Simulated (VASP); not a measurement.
AlRu, 2 atoms in the cell. It takes space group P4/mmm (No. 123, tetragonal). The conventional cell has a = 2.983 Å, b = 2.983 Å, c = 2.938 Å, α = 90.00°, β = 90.00°, γ = 90.00°. Al (site symmetry 4/mmm) has 8 Ru at 2.57 Å and 6 Al at 2.94 to 2.98 Å within 3.4 Å. Within 3.4 Å of Ru (site symmetry 4/mmm) lie 8 Al at 2.57 Å and 6 Ru at 2.94 to 2.98 Å.  This cell differs from its parent crystal: strain -0.0150 x Voigt [0, 1, 0, 0, 0, 0].

```yaml
Program: VASP 6.6.1
Task: single point
Functional: r2SCAN
Potentials_or_basis: VASP PAW PBE potentials, release 64 (Al, Ru_pv)
Cutoff: 520 eV
k_mesh: 20 × 20 × 20
Occupations: gaussian, width 0.15 eV
Spin: no spin polarisation
Dipole_correction: no
Further_INCAR_settings: ALGO = Normal; EDIFF = 1e-06; NBANDS = 16
```

Potentials or basis: VASP PAW PBE potentials, release 64 (Al, Ru_pv).

Run with:

```console
$ cat potpaw_PBE.64/Al/POTCAR potpaw_PBE.64/Ru_pv/POTCAR > POTCAR
$ cp INCAR.step1 INCAR
$ mpirun -np 1 vasp_std > vasp.out
$ cp INCAR.step2 INCAR
$ mpirun -np 1 vasp_std > vasp.out
```

Hardware: 1 thread of Intel(R) Xeon(R) 6975P-C (Granite Rapids) (shared host).

Problem. Estimate the wall time of this run.

Solution. Run time: 3.8 min on 1 thread of Intel(R) Xeon(R) 6975P-C (Granite Rapids), with other jobs on the host, peak memory 0.39 GiB. Counts: k points 726.
